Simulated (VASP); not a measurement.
Write the native input for VASP 6.6.1 that does the following.

- Task: single point
- Functional: PBE
- Potentials or basis: VASP PAW PBE potentials, release 64 (C, Ru_pv)
- Cutoff: 520 eV
- k mesh: 2 × 2 × 1
- Occupations: gaussian, width 0.02 eV
- Spin: no spin polarisation
- Dipole correction: no
- Further INCAR settings: LREAL = Auto; ALGO = Normal; EDIFF = 1e-06; NBANDS = 58

The structure of RuC18 lies in POSCAR:

```
RuC18
1.0
    7.3980000000      0.0000000000      0.0000000000
   -3.6990000000      6.4068560000      0.0000000000
    0.0000000000      0.0000000000     13.0000000000
C Ru
18 1
Direct
   -0.0012610630     -0.0054237211      0.0759991538
    0.2203971740      0.1054050536      0.0780700769
   -0.0010443974      0.3262261552      0.0795224615
    0.2211376582      0.4388038376      0.0809574615
   -0.0010434665      0.6631436698      0.0795227692
    0.2211382634      0.7727471946      0.0809578462
    0.3306104763     -0.0062689094      0.0805692308
    0.5535606052      0.1040511914      0.0800405385
    0.3306102227      0.3272923568      0.0805688462
    0.5535598597      0.4399226391      0.0800403846
    0.3315672794      0.6609901955      0.0797514615
    0.5535204273      0.7719667806      0.0781006154
    0.6650268062     -0.0068560929      0.0774192308
    0.8875783764      0.1045606457      0.0763000000
    0.6637426951      0.3270785234      0.0711715385
    0.8881300383      0.4392722421      0.0760336154
    0.6650267640      0.6622962963      0.0774200000
    0.8875785524      0.7734317737      0.0763003077
    0.7519020279      0.3711533395      0.2204856923
```

These files were run (other wordings do the same):

INCAR

```
PREC = Accurate
ENCUT = 520
EDIFF = 1E-6
ISMEAR = 0
SIGMA = 0.02
LREAL = Auto
LASPH = T
NELM = 100
ALGO = Normal
ISIF = 2
LWAVE = F
LCHARG = T
GGA = PE
LELF = T
LVHAR = T
NBANDS = 58
```

KPOINTS

```
Automatic mesh
0
Gamma
  2 2 1
```

Potentials or basis: VASP PAW PBE potentials, release 64 (C, Ru_pv).

Run with:

```bash
$ cat potpaw_PBE.64/C/POTCAR potpaw_PBE.64/Ru_pv/POTCAR > POTCAR
$ mpirun -np 1 vasp_std > vasp.out
```

It gave:

```
Largest force          : 0.041 eV/Å
Band gap on the k mesh : zero (bands 43 and 44 overlap by 0.12 eV)
```

Caveat: the k points lie up to 0.49 Å⁻¹ apart; there is no dipole correction, which matters where the two faces differ.

Run time: 2.6 min on 1 thread of AMD EPYC 9R45 96-Core Processor (Zen 5) (shared host), peak memory 0.59 GiB.
